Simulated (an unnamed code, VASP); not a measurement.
**PtSe: VASP beside the unnamed code**

```
Pt Se
1.0
     3.70187    0.00000    0.00000
    -1.85094    3.20591    0.00000
     0.00000    0.00000    3.61284
Pt Se
1 1
Direct
  0.00000 0.00000 0.00000
  0.66667 0.33333 0.50000
```

Alike in both runs: task relaxation of cell and atoms; functional PBE0; k mesh 4 × 4 × 4; occupations fermi-dirac, width 0.05 eV; no spin polarisation.

|  | VASP | unnamed code |
| --- | --- | --- |
| version | VASP 6.6.1 | unnamed code |
| potentials or method | VASP PAW PBE potentials, release 64 (Pt, Se) | unnamed-code PAW |
| plane-wave cutoff (eV) | 500 | 420 |
| valence electrons in the cell | 16 | 34 |

The unnamed code gave:

```
gap on the k mesh at the Fermi level, each at its own relaxed structure (eV)  : none
relaxed volume (Å³/atom)                                                      : 18.37
relaxed length of the cell vector where the two differ most in proportion (Å) : 3.347
```

**Question.** Estimate VASP's values.

**Answer.** gap on the k mesh at the Fermi level, each at its own relaxed structure (eV): none; relaxed volume (Å³/atom): 18.56; relaxed length of the cell vector where the two differ most in proportion (Å): 3.093.

A gap of «none» marks a metal or a gap that the smearing closes. One of these differences is far larger than is usual between the two programs; its cause wasn't traced. VASP's potentials hold 16 valence electrons a cell and the unnamed code's 34, so a difference there can come from the potentials and not from the codes.

The k mesh is coarse, so the values compare programs but aren't converged. Spin-orbit coupling is off throughout. Noted on the unnamed code's run: the plane-wave basis is chosen anew once the cell has moved, so the energies of steps on either side of that aren't comparable.

How long it took:

- unnamed code: 110 s of wall time on 1 NVIDIA H100 GPU, with 2 threads of an AMD EPYC 7R13 (Zen 3).

Each time is that of a single run on a host shared with other jobs, which can slow it. The unnamed code's time covers its whole relaxation, of 6 steps. The unnamed code was a development build.
